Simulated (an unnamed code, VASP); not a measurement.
**Two plane-wave programs on Zn**

The input POSCAR:

```
Zn
1.0
    4.3528861490      0.0000000000      0.0000000000
   -2.1764430745      3.7697099848      0.0000000000
    0.0000000000      0.0000000000      2.6782435752
Zn
3
Direct
    1.0000000000      0.0000000000      0.0000000000
    0.3333333333      0.6666666667      0.5000000000
    0.6666666667      0.3333333333      0.5000000000
```

File INCAR.step1:

```
PREC = Accurate
ENCUT = 520
ISMEAR = -1
SIGMA = 0.1
LREAL = False
LASPH = True
NELM = 60
NBANDS = 25
GGA = PE
ALGO = Normal
EDIFF = 1E-4
LWAVE = True
LCHARG = False
```

The input INCAR.step2:

```
PREC = Accurate
ENCUT = 520
EDIFF = 1E-7
ISMEAR = -1
SIGMA = 0.1
LREAL = False
LASPH = True
NELM = 60
ALGO = Normal
ISIF = 2
LWAVE = False
LCHARG = False
METAGGA = R2SCAN
LMIXTAU = True
NBANDS = 25
ISTART = 1
```

File KPOINTS:

```
regular mesh
0
Gamma
  10 10 13
```

Input for the unnamed code:

```yaml
crystal:
  lattice:
    - [4.352886149, 0.0, 0.0]
    - [-2.1764430745, 3.7697099848, 0.0]
    - [0.0, 0.0, 2.6782435752]
  atoms:
    - { symbol: Zn, position: [1.0, 0.0, 0.0] }
    - { symbol: Zn, position: [0.3333333333, 0.6666666667, 0.5] }
    - { symbol: Zn, position: [0.6666666667, 0.3333333333, 0.5] }
hamiltonian:
  xc: r2scan
  pseudopotentials:
    kind: paw
    paw:
      Zn: "pseudopotentials/Zn.paw"
basis:
  ecutwfc: 500
  fft_grid_basis: typed
kpoints:
  mp_grid: { grid: [10, 10, 13], shift: [0, 0, 0] }
magnetization:
  spin_polarized: false
scf:
  occupations: { method: fermi_dirac, width: 0.1 }
  lower_state_search: "off"
output:
  stress: true
  write_density: true
  write_potential: true
  elf: true
  volumetric_format: npy
```

Alike in both runs: task single point; functional r2SCAN; k mesh 10 × 10 × 13; occupations fermi-dirac, width 0.1 eV; no spin polarisation.

```csv
,VASP,unnamed code
version,VASP 6.6.1,unnamed code
potentials or method,"VASP PAW PBE potentials, release 64 (Zn)","plane waves (500 eV) with PAW, scalar-relativistic"
plane-wave cutoff (eV),520,500
valence electrons in the cell,36,36
```

```tsv
	VASP	unnamed code	unnamed code less VASP
pressure (GPa)	0.3	-0.1	-0.44
traceless stress, the component that is largest in VASP (GPa)	0.31	0.27	-0.045
```

VASP's potentials were made for PBE, not for r2SCAN.

Time and hardware:

|  | unnamed code | VASP |
| --- | --- | --- |
| wall time | 29 s | not given |
| run on | 1 thread | 1 core |
| processor | Intel Xeon Platinum 8259CL (Skylake/Cascade Lake) | Intel Xeon Platinum 8488C (Sapphire Rapids) |
| launch command | `dft run input.yaml --threads 1 --pin off --max-ram 3584MiB --backend cpu --events-out ev --progress --plain --runs-dir out` | `mpirun -np 1 vasp_std > vasp.out` |

Each time is that of a single run on a shared host, so it is rough. A run may also have computed things that aren't shown. The unnamed code was a development build.
